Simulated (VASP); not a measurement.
# AlRuN (C2/m) in VASP: relaxation of cell and atoms with PBE

Aim: the relaxation of cell and atoms of AlRuN with PBE.

Program: VASP 6.6.1. These are calculated values, not measurements. Logs are shortened: lines on timing, memory, paths and dates and some standing lists are left out, and cuts for length are marked.

## Step 1: The cell of the first run

Symmetry: C2/m, No. 12, monoclinic system. The conventional cell has a = 3.840 Å, b = 4.282 Å, c = 5.762 Å, α = 90.00°, β = 109.14°, γ = 90.00°. Al (site symmetry 2/m) has 4 N at 1.92 to 2.14 Å within 2.5 Å. Within 4.0 Å of Ru (site symmetry 2/m) lie 6 Ru at 2.88 to 3.84 Å and 8 N at 2.88 to 3.97 Å and 8 Al at 2.89 to 3.95 Å. N (site symmetry 2/m) has 4 Al at 1.92 to 2.14 Å within 2.5 Å.

The cell was generated, and may not be a known phase.

## Step 2: Relaxation of cell and atoms, PBE, collinear spin, ferromagnetic start

Input file INCAR:

```
PREC = Accurate
ENCUT = 600
EDIFF = 1E-6
ISMEAR = 0
SIGMA = 0.2
LREAL = False
LASPH = True
NELM = 150
ALGO = Normal
ISIF = 3
LWAVE = False
LCHARG = False
ISPIN = 2
MAGMOM = 0 1 0
LORBIT = 11
LMAXMIX = 4
GGA = PE
IBRION = 2
NSW = 36
EDIFFG = -0.08
```

Input file KPOINTS:

```
Automatic mesh
0
Gamma
  7 7 4
```

Input file POSCAR:

```
AlRuN
1.0
    1.9201035900     -2.1412474200      0.0000000000
    1.9201035900      2.1412474200      0.0000000000
   -1.8896448600      0.0000000000      5.4434464000
Al Ru N
1 1 1
Direct
    0.0000000000      0.0000000000      0.0000000000
    0.5000000000      0.5000000000      0.5000000000
    0.5000000000      0.5000000000      0.0000000000
```

Potentials or basis: VASP PAW PBE potentials, release 64 (Al, Ru_pv, N).

Started as:

```sh
> cat potpaw_PBE.64/Al/POTCAR potpaw_PBE.64/Ru_pv/POTCAR potpaw_PBE.64/N/POTCAR > POTCAR
> mpirun -np 1 vasp_std > vasp.out
```

OUTCAR:

```text
PREC = Accurate
   ENCUT = 600
   EDIFF = 1E-6
   ISMEAR = 0
   LREAL = False
   LASPH = True
   NELM = 150
   ISIF = 3
   ISPIN = 2
   LORBIT = 11
   GGA = PE
   IBRION = 2
   NSW = 36
   EDIFFG = -0.08

 ion  position               nearest neighbor table
   1  0.000  0.000  0.000-   3 1.92   3 1.92   3 2.14   3 2.14   2 2.89   2 2.89
   2  0.500  0.500  0.500-   1 2.89   1 2.89
   3  0.500  0.500  0.000-   1 1.92   1 1.92   1 2.14   1 2.14

  LATTYP: Found a base centered monoclinic cell.
 ALAT       =     3.8402071800
 B/A-ratio  =     1.1151728642
 C/A-ratio  =     1.5004675018
 COS(beta)  =    -0.3279434352

  Lattice vectors:

 A1 = (   1.9201035900,  -2.1412474200,   0.0000000000)
 A2 = (   1.9201035900,   2.1412474200,   0.0000000000)
 A3 = (  -1.8896448600,   0.0000000000,   5.4434464000)

Analysis of symmetry for initial positions (statically):
=====================================================================
 Subroutine PRICEL returns:
 Original cell was already a primitive cell.

 Routine SETGRP: Setting up the symmetry group for a
 base centered monoclinic supercell.

 Subroutine GETGRP returns: Found  4 space group operations
 (whereof  4 operations were pure point group operations)
 out of a pool of  4 trial point group operations.

The static configuration has the point symmetry C_2h.

Analysis of symmetry for dynamics (positions and initial velocities):
=====================================================================
 Subroutine PRICEL returns:
 Original cell was already a primitive cell.

 Routine SETGRP: Setting up the symmetry group for a
 base centered monoclinic supercell.

 Subroutine GETGRP returns: Found  4 space group operations
 (whereof  4 operations were pure point group operations)
 out of a pool of  4 trial point group operations.

The dynamic configuration has the point symmetry C_2h.

Analysis of structural, dynamic, and magnetic symmetry:
=====================================================================
 Subroutine PRICEL returns:
 Original cell was already a primitive cell.

 Routine SETGRP: Setting up the symmetry group for a
 base centered monoclinic supercell.

 Subroutine GETGRP returns: Found  4 space group operations
 (whereof  4 operations were pure point group operations)
 out of a pool of  4 trial point group operations.

The overall configuration has the point symmetry C_2h.

 Subroutine INISYM returns: Found  4 space group operations
 (whereof  4 operations are pure point group operations),
 and found     1 'primitive' translations

----------------------------------------------------------------------------------------

                                     Primitive cell

  volume of cell :      44.7606

  direct lattice vectors                    reciprocal lattice vectors
     1.920103590 -2.141247420  0.000000000     0.260402617 -0.233508746  0.090396493
     1.920103590  2.141247420  0.000000000     0.260402617  0.233508746  0.090396493
    -1.889644860  0.000000000  5.443446400     0.000000000  0.000000000  0.183707146

  length of vectors
     2.876062988  2.876062988  5.762106074     0.361258057  0.361258057  0.183707146

  position of ions in fractional coordinates (direct lattice)
     0.000000000  0.000000000  0.000000000
     0.500000000  0.500000000  0.500000000
     0.500000000  0.500000000  0.000000000

  ion indices of the primitive-cell ions
   primitive index   ion index
                 1           1
                 2           2
                 3           3

----------------------------------------------------------------------------------------

 KPOINTS: Automatic mesh

Automatic generation of k-mesh.
 Grid dimensions read from file:
 generate k-points for:    7    7    4

 Generating k-lattice:

  Cartesian coordinates                     Fractional coordinates (reciprocal lattice)
     0.037200374 -0.033358392  0.012913785     0.142857143 -0.000000000  0.000000000
     0.037200374  0.033358392  0.012913785    -0.000000000  0.142857143  0.000000000
     0.000000000  0.000000000  0.045926786     0.000000000  0.000000000  0.250000000

  Length of vectors
     0.051608294  0.051608294  0.045926786

  Shift w.r.t. Gamma in fractional coordinates (k-lattice)
     0.000000000  0.000000000  0.000000000

 Subroutine IBZKPT returns following result:
 ===========================================

 Found     60 irreducible k-points:

 Following reciprocal coordinates:
            Coordinates               Weight
  0.000000  0.000000  0.000000      1.000000
  0.142857  0.000000  0.000000      4.000000
  0.285714  0.000000  0.000000      4.000000
  0.428571  0.000000  0.000000      4.000000
  0.142857  0.142857  0.000000      2.000000
  0.285714  0.142857  0.000000      4.000000
[... 16 lines left out ...]
 -0.142857 -0.000000  0.250000      4.000000
  0.142857  0.142857  0.250000      2.000000
 [... further k-points ...]
   k-points           NKPTS =     60   k-points in BZ     NKDIM =     60   number of bands    NBANDS=     16
   number of dos      NEDOS =    301   number of ions     NIONS =      3
   total plane-waves  NPLWV =  27648
   dimension x,y,z NGX =    24 NGY =   24 NGZ =   48
   dimension x,y,z NGXF=    48 NGYF=   48 NGZF=   96
   ions per type =               1   1   1
   NGX,Y,Z   is equivalent  to a cutoff of  13.87, 13.87, 13.85 a.u.
   NGXF,Y,Z  is equivalent  to a cutoff of  27.75, 27.75, 27.70 a.u.
 SYSTEM =  unknown system
   PREC   = accura    normal or accurate (medium, high low for compatibility)
   ISTART =      0    job   : 0-new  1-cont  2-samecut
   ICHARG =      2    charge: 1-file 2-atom 10-const
   ISPIN  =      2    spin polarized calculation?
   LNONCOLLINEAR =      F non collinear calculations
   LSORBIT =      F    spin-orbit coupling
   LASPH  =      T    aspherical Exc in radial PAW
   ENCUT  =  600.0 eV  44.10 Ry    6.64 a.u.   5.74  5.74 11.51*2*pi/ulx,y,z
   NELM   =    150;   NELMIN=  2; NELMDL= -5     # of ELM steps
   EDIFF  = 0.1E-05   stopping-criterion for ELM
   LREAL  =      F    real-space projection
   EDIFFG = -.8E-01   stopping-criterion for IOM
   NSW    =     36    number of steps for IOM
   IBRION =      2    ionic relax: 0-MD 1-quasi-New 2-CG
   NFREE  =      1    steps in history (QN), initial steepest desc. (CG)
   ISIF   =      3    stress and relaxation
   ISYM   =      2    0-nonsym 1-usesym 2-fastsym
   POTIM  = 0.5000    time-step for ionic-motion
   TEBEG  =    0.0;   TEEND  =   0.0 temperature during run
   PSTRESS=    0.0 pullay stress
   NELECT =      22.0000    total number of electrons
   NUPDOWN=      -1.0000    fix difference up-down
   EMIN   =  10.00;   EMAX   =-10.00  energy-range for DOS
   EFERMI =   0.00;   METHOD = LEGACY
   ISMEAR =     0;   SIGMA  =   0.20  broadening in eV -4-tet -1-fermi 0-gaus
   EFERMI_NEDOS =   21; number of points for ismear=-14 and -15
   IALGO  =     38    algorithm
   IMIX   =      4    mixing-type and parameters
     AMIX     =   0.40;   BMIX     =  1.00
     AMIX_MAG =   1.60;   BMIX_MAG =  1.00
  volume/ion in A,a.u.               =      14.92       100.69
  Fermi-wavevector in a.u.,A,eV,Ry     =   1.291964  2.441459 22.710467  1.669172
  Thomas-Fermi vector in A             =   2.423702
   LORBIT       =     11    0 simple, 1 ext, 2 COOP (PROOUT), +10 PAW based schemes
   GGA     = PE    functional components
   LHFCALC =     F    Hartree Fock is set to
   AEXX    =    0.0000 exact exchange contribution
   IVDW    =     0    specifies the selected vdW correction
   LEPSILON=     F    determine dielectric tensor
   LRPA    =     F    only Hartree local field effects (RPA)
 conjugate gradient relaxation of ions
 spin polarized calculation
 Gauss-broadening in eV      SIGMA  =   0.20
  energy-cutoff  :      600.00
  volume of cell :       44.76
 maximum number of plane-waves:      1516
   NGX = 11   NGY = 11   NGZ = 23

--------------------------------------- Ionic step        1  -------------------------------------------

 number of electron      22.0000004 magnetization       1.6920432

 Free energy of the ion-electron system (eV)
  ---------------------------------------------------
  ext. energy  EPLUGINS =         0.00000000
  ---------------------------------------------------
  free energy    TOTEN  =       -19.98743235 eV

  energy without entropy =      -19.94232104  energy(sigma->0) =      -19.96487669

------------------------ aborting loop because EDIFF is reached ----------------------------------------

  FORCE on cell =-STRESS in cart. coord.  units (eV):
  Direction    XX          YY          ZZ          XY          YZ          ZX
  --------------------------------------------------------------------------------------
  -------------------------------------------------------------------------------------
  Total       -6.1132749     -7.5733649     -3.9667438      0.0000000      0.0000000      1.8444821
  in kB     -218.8210261   -271.0840757   -141.9872249      0.0000000      0.0000000     66.0221357
  external PRESSURE =    -210.6307755 kB  Pullay stress =       0.0000000 kB
[... 94 lines left out ...]
  FREE ENERGIE OF THE ION-ELECTRON SYSTEM (eV)
  ---------------------------------------------------
  free  energy   TOTEN  =       -20.7122471023 eV

  energy  without entropy=      -20.6624099000  energy(sigma->0) =      -20.68732850

 E-fermi :   9.6944     XC(G=0): -12.2460

 val. band max:        9.6726085441   @ k =   0.1429   0.0000   0.2500
 cond. band min:       9.7162781510   @ k =   0.2857   0.2857   0.5000
 fundamental gap:      0.0436696069
 Fermi energy:         9.6944389759

 spin component 1

 k-point     1 :       0.0000    0.0000    0.0000
  band No.  band energies     occupation
      1     -32.6941      1.00000
      2     -32.3755      1.00000
      3     -32.3578      1.00000
      4      -7.8747      1.00000
      5       3.4849      1.00000
      6       4.6732      1.00000
[... 433 lines left out ...]
      3     -32.4653      1.00000
      4      -7.2179      1.00000
      5       2.9182      1.00000
      6       5.1714      1.00000
[... 8 lines left out ...]
     15      19.1390      0.00000
     16      19.2094      0.00000

 [... further k-points ...]

 spin component 2

 k-point     1 :       0.0000    0.0000    0.0000
  band No.  band energies     occupation
      1     -32.6940      1.00000
      2     -32.3754      1.00000
      3     -32.3578      1.00000
      4      -7.8747      1.00000
      5       3.4849      1.00000
      6       4.6732      1.00000
[... 433 lines left out ...]
      3     -32.4653      1.00000
      4      -7.2179      1.00000
      5       2.9182      1.00000
      6       5.1714      1.00000
[... 8 lines left out ...]
     15      19.1390      0.00000
     16      19.2094      0.00000

 [... further k-points ...]

[... ionic steps 4 to 12 ...]

--------------------------------------- Ionic step       13  -------------------------------------------

 number of electron      22.0000003 magnetization      -0.0000000

 number of electron      22.0000003 magnetization       0.0000000
[... 73 lines left out ...]
 number of electron      22.0000003 magnetization       0.0000000

 number of electron      22.0000003 magnetization      -0.0000000

 Free energy of the ion-electron system (eV)
  ---------------------------------------------------
  ext. energy  EPLUGINS =         0.00000000
  ---------------------------------------------------
  free energy    TOTEN  =       -21.94289895 eV

  energy without entropy =      -21.90428384  energy(sigma->0) =      -21.92359139

 E-fermi :  11.1468     XC(G=0): -12.6487

 val. band max:       11.1333404906   @ k =  -0.1429   0.1429   0.0000
 cond. band min:      11.1500503295   @ k =   0.1429   0.1429   0.0000
 fundamental gap:      0.0167098388
 Fermi energy:        11.1467803452

 spin component 1

 k-point     1 :       0.0000    0.0000    0.0000
  band No.  band energies     occupation
      1     -31.7252      1.00000
      2     -31.0658      1.00000
      3     -31.0654      1.00000
      4      -7.2288      1.00000
      5       4.9174      1.00000
      6       5.4527      1.00000
[... 433 lines left out ...]
      3     -31.1355      1.00000
      4      -6.5060      1.00000
      5       3.9096      1.00000
      6       5.1629      1.00000
[... 8 lines left out ...]
     15      19.2724      0.00000
     16      19.6574      0.00000

 [... further k-points ...]

 spin component 2

 k-point     1 :       0.0000    0.0000    0.0000
  band No.  band energies     occupation
      1     -31.7252      1.00000
      2     -31.0658      1.00000
      3     -31.0654      1.00000
      4      -7.2288      1.00000
      5       4.9174      1.00000
      6       5.4527      1.00000
[... 433 lines left out ...]
      3     -31.1355      1.00000
      4      -6.5060      1.00000
      5       3.9096      1.00000
      6       5.1629      1.00000
[... 8 lines left out ...]
     15      19.2724      0.00000
     16      19.6574      0.00000

 [... further k-points ...]

------------------------ aborting loop because EDIFF is reached ----------------------------------------

  FORCE on cell =-STRESS in cart. coord.  units (eV):
  Direction    XX          YY          ZZ          XY          YZ          ZX
  --------------------------------------------------------------------------------------
  -------------------------------------------------------------------------------------
  Total        0.0334415     -0.0531436      0.0268410      0.0000000      0.0000000      0.0601522
  in kB        1.6431725     -2.6112512      1.3188523      0.0000000      0.0000000      2.9556265
  external PRESSURE =       0.1169245 kB  Pullay stress =       0.0000000 kB
[... 18 lines left out ...]
  FREE ENERGIE OF THE ION-ELECTRON SYSTEM (eV)
  ---------------------------------------------------
  free  energy   TOTEN  =       -21.9428989480 eV

  energy  without entropy=      -21.9042838397  energy(sigma->0) =      -21.92359139

 reached required accuracy - stopping structural energy minimisation

 total charge

# of ion       s       p       d       tot
------------------------------------------
    1        0.305   0.407   0.000   0.712
    2        0.329   6.219   6.077  12.625
    3        1.217   2.596   0.000   3.813
--------------------------------------------------
tot          1.852   9.221   6.077  17.151

 magnetization (x)

# of ion       s       p       d       tot
------------------------------------------
    1        0.000   0.000   0.000   0.000
    2       -0.000   0.000  -0.000  -0.000
    3        0.000   0.000   0.000   0.000
--------------------------------------------------
tot          0.000   0.000  -0.000  -0.000
```

Run time: 22 min. Hardware: 1 thread of Intel Xeon 8259CL, shared host; peak memory 0.27 GiB.

What came out:

```
Free energy                                           : -21.9429 eV
Relaxed volume                                        : 10.87 Å³/atom
Relaxed cell                                          : a = 2.770 Å, b = 2.770 Å, c = 4.250 Å, α = 90.19°, β = 90.19°, γ = 90.19°
Space group after relaxing (to 0.1 Å)                 : P4/mmm (No. 123)
Energy gained by relaxing                             : 651.8 meV/atom
Ionic steps                                           : 15
Pressure after relaxing                               : 0.0 GPa
Band gap on the k mesh                                : zero (filled and empty bands overlap)
Net moment                                            : 0.00 μB per cell
Valence electrons inside the program's atomic spheres : Al 0.71; Ru 12.62; N 3.81
```

Step by step:
```tsv
step	energy change (eV)	largest force (eV/Å)	pressure (GPa)	volume (Å³)
1	0.0000	0.0000	-21.06	44.76
2	-0.4338	0.0000	27.71	33.15
3	-0.7248	0.0000	0.59	36.92
4	-1.1281	0.0000	3.87	34.78
5	-1.3298	0.0000	13.92	32.37
6	-1.5904	0.0000	5.81	32.74
7	-1.7021	0.0000	0.72	33.25
8	-1.8200	0.0000	-1.12	33.12
9	-1.8224	0.0000	-1.31	33.15
10	-1.8678	0.0000	-1.11	32.99
11	-1.9422	0.0000	0.85	32.52
12	-1.9491	0.0000	2.34	32.30
13	-1.9547	0.0000	-0.90	32.74
14	-1.9547	0.0000	-0.65	32.69
15	-1.9555	0.0000	0.01	32.61
```

Final structure:
```xyz
3
Lattice="1.9170 -1.9619 0.3855 1.9170 1.9619 0.3855 -0.8575 0.0000 4.1625" Properties=species:S:1:pos:R:3 pbc="T T T"
Al    0.0000    0.0000    0.0000
Ru    1.4882    0.0000    2.4668
N     1.0595    0.0000    4.5480
```

Levels at points of the mesh, in eV from the Fermi level:
Spin up:
```csv
k point,band 9,band 10,band 11,band 12,band 13,band 14
"(0.00, 0.00, 0.00)",-3.61,-0.73,-0.72,0.86,0.87,4.44
"(0.00, 0.00, 0.50)",-3.64,0.61,0.72,0.73,0.88,5.80
```
Spin down:
| k point | band 8 | band 9 | band 10 | band 11 | band 12 | band 13 | band 14 | band 15 |
| --- | --- | --- | --- | --- | --- | --- | --- | --- |
| (0.00, 0.00, 0.00) | -3.65 | -3.61 | -0.73 | -0.72 | 0.86 | 0.87 | 4.44 | 5.63 |
| (0.00, 0.00, 0.50) | -4.33 | -3.64 | 0.61 | 0.72 | 0.73 | 0.88 | 5.80 | 6.30 |

Caveat: the volume moved by over 15 % at a fixed basis, so the end points are rough.
